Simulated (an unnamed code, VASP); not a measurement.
## Cd3O4 in VASP and in the unnamed code

INCAR

```
SYSTEM = Cd3O4
ALGO = Normal ; EDIFF = 1E-7
EDIFFG = -0.01 ; ENCUT = 600
GGA = PE ; GGA_COMPAT = .FALSE.
IBRION = 2 ; ISIF = 3
ISMEAR = 0 ; ISPIN = 2
KPAR = 4 ; LASPH = .TRUE.
LCHARG = .FALSE. ; LORBIT = 11
LREAL = .FALSE. ; LWAVE = .FALSE.
MAGMOM = 0 0 0 0 0.64 0.64 0.64 ; NELM = 200
NELMIN = 4 ; NSW = 100
PREC = Accurate ; SIGMA = 0.1
```

KPOINTS

```
k-points
0
G
  8 8 8
  0 0 0
```

Contents of POSCAR:

```
Cd3O4
1.0
    4.6647121507      0.0000000000      0.0000000000
    0.0000000000      4.6647121507      0.0000000000
    0.0000000000      0.0000000000      4.6647121507
Cd O
3 4
Direct
    0.5000000000      0.5000000000      0.0000000000
    0.0000000000      0.5000000000      0.5000000000
    0.5000000000      0.0000000000      0.5000000000
    0.5000000000      0.5000000000      0.5000000000
    0.5000000000      0.0000000000      0.0000000000
    0.0000000000      0.5000000000      0.0000000000
    0.0000000000      0.0000000000      0.5000000000
```

Input for the unnamed code:

```yaml
crystal:
  lattice:
    - [4.6647121507, 0.0, 0.0]
    - [0.0, 4.6647121507, 0.0]
    - [0.0, 0.0, 4.6647121507]
  atoms:
    - { symbol: Cd, position: [0.5, 0.5, 0.0] }
    - { symbol: Cd, position: [0.0, 0.5, 0.5] }
    - { symbol: Cd, position: [0.5, 0.0, 0.5] }
    - { symbol: O, position: [0.5, 0.5, 0.5] }
    - { symbol: O, position: [0.5, 0.0, 0.0], spin: 0.64 }
    - { symbol: O, position: [0.0, 0.5, 0.0], spin: 0.64 }
    - { symbol: O, position: [0.0, 0.0, 0.5], spin: 0.64 }
basis:
  ecutwfc: 420
kpoints:
  mp_grid: { grid: [8, 8, 8] }
hamiltonian:
  xc: pbe
scf:
  occupations: { method: gaussian, width: 0.1 }
output:
  forces: true
  stress: true
  eigenvalues: true
  populations: true
magnetization:
  spin_polarized: true
relax:
  adjacent_minimum: "off"
  f_tol: 0.01
  max_steps: 80
  cell: { stress_tol: 0.05 }
```

Change from the starting cell: species swapped into the W3N4 type (Pm-3m, No. 221).

Alike in both runs: task relaxation of cell and atoms; functional PBE; k mesh 8 × 8 × 8; occupations gaussian, width 0.1 eV; collinear spin.

```csv
,VASP,unnamed code
version,VASP 6.6.1,unnamed code
potentials or method,"VASP PAW PBE potentials, release 64 (Cd, O)","scalar-relativistic, plane waves, PAW"
plane-wave cutoff (eV),600,420
valence electrons in the cell,60,84
```

The unnamed code gave:

```
gap on the k mesh at the Fermi level, each at its own relaxed structure (eV)  : none
net moment per atom (μB)                                                      : 0.29
size of the moment on the site where the two differ most (μB)                 : 0.59
relaxed volume (Å³/atom)                                                      : 14.46
relaxed length of the cell vector where the two differ most in proportion (Å) : 4.660
```

**Question.** What did VASP give for the same quantities?

**Answer.** gap on the k mesh at the Fermi level, each at its own relaxed structure (eV): none; net moment per atom (μB): 0.29; size of the moment on the site where the two differ most (μB): 0.52; relaxed volume (Å³/atom): 14.62; relaxed length of the cell vector where the two differ most in proportion (Å): 4.677.

Site moments also hang on the region over which each program counts them. A gap of «none» marks a metal or a gap that the smearing closes. VASP's potentials hold 60 valence electrons a cell and the unnamed code's 84, so a difference there can come from the potentials and not from the codes.

Run times:

|  | VASP | unnamed code |
| --- | --- | --- |
| wall time | not given | 41 s |
| run on | 4 cores (one MPI rank each) | 1 thread |
| processor | Intel Xeon 6975P-C (Granite Rapids) | Intel Xeon 6975P-C (Granite Rapids) |
| launch command | `mpirun -np 4 vasp_std > vasp.out` | `dft run input.yaml --threads 1 --pin off --max-ram 2048MiB --backend cpu --events-out ev --progress --plain --runs-dir out` |

Each time is that of a single run on a host shared with other jobs, which can slow it. The unnamed code's time covers its whole relaxation, of 3 steps. The unnamed code was a development build. These times show the scale of the cost.
